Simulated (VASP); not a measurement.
# HSe12 (C2) in VASP: relaxation of cell and atoms with PBE+D3(BJ)

Aim: the relaxation of cell and atoms of HSe12 with PBE+D3(BJ).

All numbers are computed with VASP 6.6.1; they aren't measurements. Logs are shortened: lines on timing, memory, paths and dates and some standing lists are left out, and cuts for length are marked.

## (1) The cell of the first run

Symmetry: C2, No. 5, monoclinic system. Conventional cell: a = 14.086 Å, b = 8.132 Å, c = 5.127 Å, α = 90.00°, β = 90.00°, γ = 90.00°. Se (site symmetry 1) has 6 Se at 2.44 to 3.20 Å and 1 H at 2.78 Å within 3.2 Å. Se (site symmetry 1) has 6 Se at 2.44 to 3.20 Å within 3.2 Å. Se (site symmetry 1) has 1 H at 2.42 Å and 6 Se at 2.44 to 3.20 Å within 3.2 Å. Se (site symmetry 1) has 1 H at 2.33 Å and 6 Se at 2.44 to 3.20 Å within 3.2 Å. Se (site symmetry 2) has 6 Se at 2.44 to 3.20 Å and 2 H at 2.63 Å within 3.2 Å. Within 3.2 Å of Se (site symmetry 2) lie 6 Se at 2.44 to 3.20 Å. Se (site symmetry 1) has 6 Se at 2.44 to 3.20 Å within 3.2 Å. H (site symmetry 2) has 8 Se at 2.33 to 2.78 Å within 3.1 Å.

## (2) Relaxation of cell and atoms, PBE+D3(BJ)

Contents of INCAR:

```
PREC = Accurate
ENCUT = 600
EDIFF = 1E-6
ISMEAR = 0
SIGMA = 0.1
LREAL = False
LASPH = True
NELM = 80
ALGO = Normal
ISIF = 3
LWAVE = False
LCHARG = False
GGA = PE
IVDW = 12
IBRION = 2
NSW = 90
EDIFFG = -0.0325
```

Contents of KPOINTS:

```
Automatic mesh
0
Gamma
  3 3 4
```

Contents of POSCAR:

```
HSe12
1.0
    8.1324821752      0.0000000000      0.0000000000
   -4.0662410876      7.0429361596      0.0000000000
    0.0000000000      0.0000000000      5.1274762940
Se H
12 1
Direct
    0.1237834607      0.0000000000      0.3333333333
    0.1237834607      0.5000000000      0.3333333333
    0.6237834607      0.0000000000      0.3333333333
    0.6237834607      0.5000000000      0.3333333333
    0.5000000000      0.1237834607      0.6666666667
    0.5000000000      0.6237834607      0.6666666667
    0.0000000000      0.1237834607      0.6666666667
    0.0000000000      0.6237834607      0.6666666667
    0.3762165393      0.3762165393      0.0000000000
    0.3762165393      0.8762165393      0.0000000000
    0.8762165393      0.3762165393      0.0000000000
    0.8762165393      0.8762165393      0.0000000000
    0.5000000000      0.1944444444      0.1666666667
```

Potentials or basis: VASP PAW PBE potentials, release 64 (Se, H).

The run is started by

```bash
$ cat potpaw_PBE.64/Se/POTCAR potpaw_PBE.64/H/POTCAR > POTCAR
$ mpirun -np 1 vasp_std > vasp.out
```

OUTCAR:

```text
PREC = Accurate
   ENCUT = 600
   EDIFF = 1E-6
   ISMEAR = 0
   LREAL = False
   LASPH = True
   NELM = 80
   ISIF = 3
   GGA = PE
   IVDW = 12
   IBRION = 2
   NSW = 90
   EDIFFG = -0.0325
 IVDW          = 12

 ion  position               nearest neighbor table
   1  0.124  0.000  0.333-  12 2.44   7 2.44
   2  0.124  0.500  0.333-  11 2.44   8 2.44
   3  0.624  0.000  0.333-  10 2.44   5 2.44
   4  0.624  0.500  0.333-   9 2.44   6 2.44
   5  0.500  0.124  0.667-  10 2.44   3 2.44
   6  0.500  0.624  0.667-   9 2.44   4 2.44
   7  0.000  0.124  0.667-  12 2.44   1 2.44
   8  0.000  0.624  0.667-  11 2.44   2 2.44
   9  0.376  0.376  0.000-   4 2.44   6 2.44
  10  0.376  0.876  0.000-   3 2.44   5 2.44
  11  0.876  0.376  0.000-   2 2.44   8 2.44
  12  0.876  0.876  0.000-   1 2.44   7 2.44
  13  0.500  0.194  0.167-

  LATTYP: Found a hexagonal cell.
 ALAT       =     8.1324821752
 C/A-ratio  =     0.6304933947

  Lattice vectors:

 A1 = (   8.1324821752,   0.0000000000,   0.0000000000)
 A2 = (  -4.0662410876,   7.0429361596,   0.0000000000)
 A3 = (   0.0000000000,   0.0000000000,   5.1274762940)

Analysis of symmetry for initial positions (statically):
=====================================================================
 Subroutine PRICEL returns:
 Original cell was already a primitive cell.

 Routine SETGRP: Setting up the symmetry group for a
 hexagonal supercell.

 Subroutine GETGRP returns: Found  2 space group operations
 (whereof  1 operations were pure point group operations)
 out of a pool of 24 trial point group operations.

The static configuration has the point symmetry C_1 .
 The point group associated with its full space group is C_2 .

Analysis of symmetry for dynamics (positions and initial velocities):
=====================================================================
 Subroutine PRICEL returns:
 Original cell was already a primitive cell.

 Routine SETGRP: Setting up the symmetry group for a
 hexagonal supercell.

 Subroutine GETGRP returns: Found  2 space group operations
 (whereof  1 operations were pure point group operations)
 out of a pool of 24 trial point group operations.

The dynamic configuration has the point symmetry C_1 .
 The point group associated with its full space group is C_2 .

 Subroutine INISYM returns: Found  2 space group operations
 (whereof  1 operations are pure point group operations),
 and found     1 'primitive' translations

----------------------------------------------------------------------------------------

                                     Primitive cell

  volume of cell :     293.6842

  direct lattice vectors                    reciprocal lattice vectors
     8.132482175  0.000000000  0.000000000     0.122963688  0.070993118  0.000000000
    -4.066241088  7.042936160  0.000000000     0.000000000  0.141986237  0.000000000
     0.000000000  0.000000000  5.127476294     0.000000000  0.000000000  0.195027718

  length of vectors
     8.132482175  8.132482175  5.127476294     0.141986237  0.141986237  0.195027718

  position of ions in fractional coordinates (direct lattice)
     0.123783461  0.000000000  0.333333333
     0.123783461  0.500000000  0.333333333
     0.623783461  0.000000000  0.333333333
     0.623783461  0.500000000  0.333333333
     0.500000000  0.123783461  0.666666667
     0.500000000  0.623783461  0.666666667
     0.000000000  0.123783461  0.666666667
     0.000000000  0.623783461  0.666666667
     0.376216539  0.376216539  0.000000000
     0.376216539  0.876216539  0.000000000
     0.876216539  0.376216539  0.000000000
     0.876216539  0.876216539  0.000000000
     0.500000000  0.194444444  0.166666667

  ion indices of the primitive-cell ions
   primitive index   ion index
                 1           1
                 2           2
                 3           3
                 4           4
                 5           5
                 6           6
                 7           7
                 8           8
                 9           9
                10          10
                11          11
                12          12
                13          13

----------------------------------------------------------------------------------------

 KPOINTS: Automatic mesh

Automatic generation of k-mesh.
 Grid dimensions read from file:
 generate k-points for:    3    3    4

 Generating k-lattice:

  Cartesian coordinates                     Fractional coordinates (reciprocal lattice)
     0.040987896  0.023664373  0.000000000     0.333333333  0.000000000  0.000000000
     0.000000000  0.047328746  0.000000000     0.000000000  0.333333333  0.000000000
     0.000000000  0.000000000  0.048756929     0.000000000  0.000000000  0.250000000

  Length of vectors
     0.047328746  0.047328746  0.048756929

  Shift w.r.t. Gamma in fractional coordinates (k-lattice)
     0.000000000  0.000000000  0.000000000

 Subroutine IBZKPT returns following result:
 ===========================================

 Found     14 irreducible k-points:

 Following reciprocal coordinates:
            Coordinates               Weight
  0.000000  0.000000  0.000000      1.000000
  0.333333  0.000000  0.000000      2.000000
  0.000000  0.333333  0.000000      4.000000
  0.333333  0.333333  0.000000      2.000000
  0.000000  0.000000  0.250000      2.000000
  0.333333  0.000000  0.250000      2.000000
  0.000000  0.333333  0.250000      4.000000
 -0.333333  0.333333  0.250000      4.000000
 -0.333333  0.000000  0.250000      2.000000
  0.333333  0.333333  0.250000      4.000000
  0.000000  0.000000  0.500000      1.000000
  0.333333  0.000000  0.500000      2.000000
  0.000000  0.333333  0.500000      4.000000
  0.333333  0.333333  0.500000      2.000000
   k-points           NKPTS =     14   k-points in BZ     NKDIM =     14   number of bands    NBANDS=     43
   number of dos      NEDOS =    301   number of ions     NIONS =     13
   total plane-waves  NPLWV = 205800
   dimension x,y,z NGX =    70 NGY =   70 NGZ =   42
   dimension x,y,z NGXF=   140 NGYF=  140 NGZF=   84
   ions per type =              12   1
   NGX,Y,Z   is equivalent  to a cutoff of  14.31, 14.31, 13.62 a.u.
   NGXF,Y,Z  is equivalent  to a cutoff of  28.62, 28.62, 27.23 a.u.
 SYSTEM =  unknown system
   PREC   = accura    normal or accurate (medium, high low for compatibility)
   ISTART =      0    job   : 0-new  1-cont  2-samecut
   ICHARG =      2    charge: 1-file 2-atom 10-const
   ISPIN  =      1    spin polarized calculation?
   LNONCOLLINEAR =      F non collinear calculations
   LSORBIT =      F    spin-orbit coupling
   LASPH  =      T    aspherical Exc in radial PAW
   ENCUT  =  600.0 eV  44.10 Ry    6.64 a.u.  16.24 16.24 10.24*2*pi/ulx,y,z
   NELM   =     80;   NELMIN=  2; NELMDL= -5     # of ELM steps
   EDIFF  = 0.1E-05   stopping-criterion for ELM
   LREAL  =      F    real-space projection
   EDIFFG = -.3E-01   stopping-criterion for IOM
   NSW    =     90    number of steps for IOM
   IBRION =      2    ionic relax: 0-MD 1-quasi-New 2-CG
   NFREE  =      1    steps in history (QN), initial steepest desc. (CG)
   ISIF   =      3    stress and relaxation
   ISYM   =      2    0-nonsym 1-usesym 2-fastsym
   POTIM  = 0.5000    time-step for ionic-motion
   TEBEG  =    0.0;   TEEND  =   0.0 temperature during run
   PSTRESS=    0.0 pullay stress
   NELECT =      73.0000    total number of electrons
   NUPDOWN=      -1.0000    fix difference up-down
   EMIN   =  10.00;   EMAX   =-10.00  energy-range for DOS
   EFERMI =   0.00;   METHOD = LEGACY
   ISMEAR =     0;   SIGMA  =   0.10  broadening in eV -4-tet -1-fermi 0-gaus
   EFERMI_NEDOS =   21; number of points for ismear=-14 and -15
   IALGO  =     38    algorithm
   IMIX   =      4    mixing-type and parameters
     AMIX     =   0.40;   BMIX     =  1.00
     AMIX_MAG =   1.60;   BMIX_MAG =  1.00
  volume/ion in A,a.u.               =      22.59       152.45
  Fermi-wavevector in a.u.,A,eV,Ry     =   1.029332  1.945156 14.415713  1.059525
  Thomas-Fermi vector in A             =   2.163374
   LORBIT       =      0    0 simple, 1 ext, 2 COOP (PROOUT), +10 PAW based schemes
   GGA     = PE    functional components
   LHFCALC =     F    Hartree Fock is set to
   AEXX    =    0.0000 exact exchange contribution
   IVDW    =    12    specifies the selected vdW correction
   LEPSILON=     F    determine dielectric tensor
   LRPA    =     F    only Hartree local field effects (RPA)
 conjugate gradient relaxation of ions
 non-spin polarized calculation
 Gauss-broadening in eV      SIGMA  =   0.10
  energy-cutoff  :      600.00
  volume of cell :      293.68
 maximum number of plane-waves:      9836
 NGX is ok and might be reduce to    70

--------------------------------------- Ionic step        1  -------------------------------------------

 number of electron      73.0000006 magnetization

 Free energy of the ion-electron system (eV)
  ---------------------------------------------------
  ext. energy  EPLUGINS =         0.00000000
  ---------------------------------------------------
  free energy    TOTEN  =       -42.66161411 eV

  energy without entropy =      -42.63752770  energy(sigma->0) =      -42.64957090

------------------------ aborting loop because EDIFF is reached ----------------------------------------

 Edisp (eV)   -4.46830

 E8    (eV) :    -1.8228

  FORCE on cell =-STRESS in cart. coord.  units (eV):
  Direction    XX          YY          ZZ          XY          YZ          ZX
  --------------------------------------------------------------------------------------
  -------------------------------------------------------------------------------------
  Total       0.48261     0.64864     1.68955    -0.14379    -0.03470    -0.06011
  in kB       2.63284     3.53863     9.21727    -0.78443    -0.18932    -0.32792
  external pressure =        5.13 kB  Pullay stress =        0.00 kB
[... 130 lines left out ...]
  FREE ENERGIE OF THE ION-ELECTRON SYSTEM (eV)
  ---------------------------------------------------
  free  energy   TOTEN  =       -47.1572149137 eV

  energy  without entropy=      -47.1337483397  energy(sigma->0) =      -47.14548163

[... ionic steps 4 to 29 ...]

--------------------------------------- Ionic step       30  -------------------------------------------

 number of electron      72.9999998 magnetization

------------------------ aborting loop because EDIFF is reached ----------------------------------------

 Edisp (eV)   -4.32568

 E8    (eV) :    -1.7720
[... 91 lines left out ...]
  energy  without entropy=      -47.3973036487  energy(sigma->0) =      -47.40506637

--------------------------------------- Ionic step       32  -------------------------------------------

 number of electron      72.9999998 magnetization

 Free energy of the ion-electron system (eV)
  ---------------------------------------------------
  ext. energy  EPLUGINS =         0.00000000
  ---------------------------------------------------
  free energy    TOTEN  =       -43.09038111 eV

  energy without entropy =      -43.07497446  energy(sigma->0) =      -43.08267779

 E-fermi :   4.2872     XC(G=0):  -9.4327

 val. band max:        4.2438592416   @ k =   0.0000   0.3333   0.2500
 cond. band min:       4.3652010760   @ k =   0.3333   0.0000   0.2500
 fundamental gap:      0.1213418343
 Fermi energy:         4.2872352253

 k-point     1 :       0.0000    0.0000    0.0000
  band No.  band energies     occupation
      1     -12.2856      2.00000
      2     -11.4126      2.00000
      3     -11.3372      2.00000
      4     -11.2862      2.00000
      5      -9.1983      2.00000
      6      -9.0775      2.00000
[... 677 lines left out ...]
  FREE ENERGIE OF THE ION-ELECTRON SYSTEM (eV)
  ---------------------------------------------------
  free  energy   TOTEN  =       -47.4133987867 eV

  energy  without entropy=      -47.3979921440  energy(sigma->0) =      -47.40569547

 reached required accuracy - stopping structural energy minimisation
```

It took 53 min on 1 thread of AMD EPYC 9R45 (Zen 5), shared host; peak memory 0.59 GiB.

Results:

- Free energy: -47.4134 eV
- Relaxed volume: 22.99 Å³/atom
- Relaxed cell: a = 8.058 Å, b = 8.353 Å, c = 5.191 Å, α = 90.00°, β = 89.46°, γ = 121.22°
- Space group after relaxing (to 0.1 Å): C2 (No. 5)
- Energy gained by relaxing: 21.8 meV/atom
- Ionic steps: 32
- Pressure after relaxing: 0.0 GPa
- Largest force after relaxing: 0.023 eV/Å
- Band gap on the k mesh: zero (an odd number of electrons rules out a gap without spin polarisation)
- Dispersion energy per atom: -0.333 eV

Forces in eV/Å, atoms in the order of the input:
```
Se   0.014  0.000  0.004
Se   0.003  0.004  0.006
Se  -0.006 -0.018  0.004
Se  -0.006  0.016 -0.015
Se   0.002 -0.004  0.000
Se  -0.006  0.010  0.000
Se   0.004 -0.008  0.004
Se   0.005 -0.007 -0.004
Se  -0.011  0.014  0.015
Se   0.018 -0.004 -0.004
Se  -0.007 -0.012 -0.004
Se  -0.005 -0.001 -0.006
H   -0.005  0.009  0.000
```

Step by step:
```csv
step,energy change (eV),largest force (eV/Å),pressure (GPa),volume (Å³)
1,0.0000,0.5347,0.51,293.68
2,-0.0264,0.2731,-0.48,296.77
3,-0.0273,0.2832,-0.70,297.48
4,-0.0503,0.3201,-0.42,295.82
5,-0.0678,0.3648,0.16,292.79
6,-0.0915,0.3808,0.11,292.22
7,-0.1209,0.3106,0.10,290.48
8,-0.1466,0.2910,0.05,291.09
9,-0.1672,0.3743,-0.01,292.10
10,-0.1841,0.3606,0.03,292.35
11,-0.2157,0.2624,0.25,293.09
12,-0.2173,0.2711,0.34,293.36
13,-0.2326,0.2208,0.13,294.92
14,-0.2444,0.1669,-0.25,297.97
15,-0.2560,0.1422,0.07,297.21
16,-0.2600,0.1497,0.39,296.46
17,-0.2683,0.1193,0.05,297.97
18,-0.2697,0.1025,-0.16,298.92
19,-0.2731,0.0896,-0.06,298.58
20,-0.2754,0.0744,0.10,298.08
21,-0.2755,0.0812,0.13,297.98
22,-0.2777,0.0656,-0.06,298.74
23,-0.2781,0.0739,-0.17,299.21
24,-0.2799,0.0549,-0.05,298.83
25,-0.2806,0.0560,0.05,298.50
26,-0.2806,0.0606,0.07,298.42
27,-0.2816,0.0382,0.01,298.68
28,-0.2820,0.0604,-0.11,299.12
29,-0.2821,0.0478,-0.07,299.00
30,-0.2828,0.0351,0.03,298.65
31,-0.2829,0.0385,0.06,298.53
32,-0.2835,0.0228,-0.02,298.82
```

Final structure:
```xyz
13
Lattice="8.0565 -0.1712 0.0381 -4.1766 7.2340 0.0000 0.0246 0.0142 5.1911" Properties=species:S:1:pos:R:3 pbc="T T T"
Se   -3.1739    7.1297    1.7550
Se   -1.0359    3.5991    1.7129
Se    0.9206    7.0694    1.7611
Se    2.9765    3.4717    1.7980
Se    3.6025    0.6897    3.4798
Se    1.4047    4.4964    3.4798
Se   -0.4541    0.8635    3.4565
Se    5.4804    4.2897    3.5031
Se    1.5063    2.6229    5.1617
Se   -0.5814    6.2021    5.1986
Se    5.5901    2.5443    5.2047
Se    3.3775    6.1472    0.0556
H     2.8827    1.9080    0.8843
```

Caveat: an odd number of electrons without spin polarisation forces a metal; a magnetic or distorted state may lie lower.

The gap in the log of VASP goes by the Fermi energy; the results here count the filled bands.